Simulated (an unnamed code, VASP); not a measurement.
## One calculation of Ge3I, two programs

```
Ge I
1.0
     4.23291    0.00000    0.00000
     0.00000    4.90054    2.80452
     0.00000   -4.90054    2.80452
Ge I
3 1
Direct
  0.00000 0.24033 0.92664
  0.00000 0.92664 0.24033
  0.50000 0.16552 0.16552
  0.00000 0.61694 0.61694
```

Alike in both runs: functional PBE; k mesh 3 × 5 × 5; occupations gaussian, width 0.2 eV; no spin polarisation.

The unnamed code relaxed the structure, and its values are those at the end. VASP's run is a single point on that final structure, the one shown.

```csv
,VASP,unnamed code
version,VASP 6.6.1,unnamed code
potentials or method,"VASP PAW PBE potentials, release 64 (Ge_d, I)","scalar-relativistic, plane waves, PAW"
plane-wave cutoff (eV),520,420
valence electrons in the cell,49,59
```

|  | VASP | unnamed code | unnamed code less VASP |
| --- | --- | --- | --- |
| gap on the k mesh at the Fermi level (eV) | none | none | - |
| pressure (GPa) | -0.1 | 0.0 | +0.01 |
| rms of the force components (eV/Å) | 0.031 | 0.033 | +0.0012 |

A gap of «none» marks a metal or a gap that the smearing closes. VASP's potentials hold 49 valence electrons a cell and the unnamed code's 59, so a difference there can come from the potentials and not from the codes.

The k mesh is coarse, so the values compare programs but aren't converged. Neither program's run includes spin-orbit coupling.

How long it took:

|  | unnamed code | VASP |
| --- | --- | --- |
| wall time | 99 s | not given |
| run on | 1 thread | 1 core |
| processor | Arm Neoverse V2 | Intel Xeon 6975P-C (Granite Rapids) |
| launch command | `dft run input.yaml --threads 1 --pin off --max-ram 2560MiB --backend cpu --events-out ev --progress --plain --runs-dir out` | `mpirun -np 1 vasp_std > vasp.out` |

Each run was timed once on a host shared with other jobs, which can slow it. The unnamed code's time covers its whole relaxation, of 15 steps. The unnamed code was a development build.
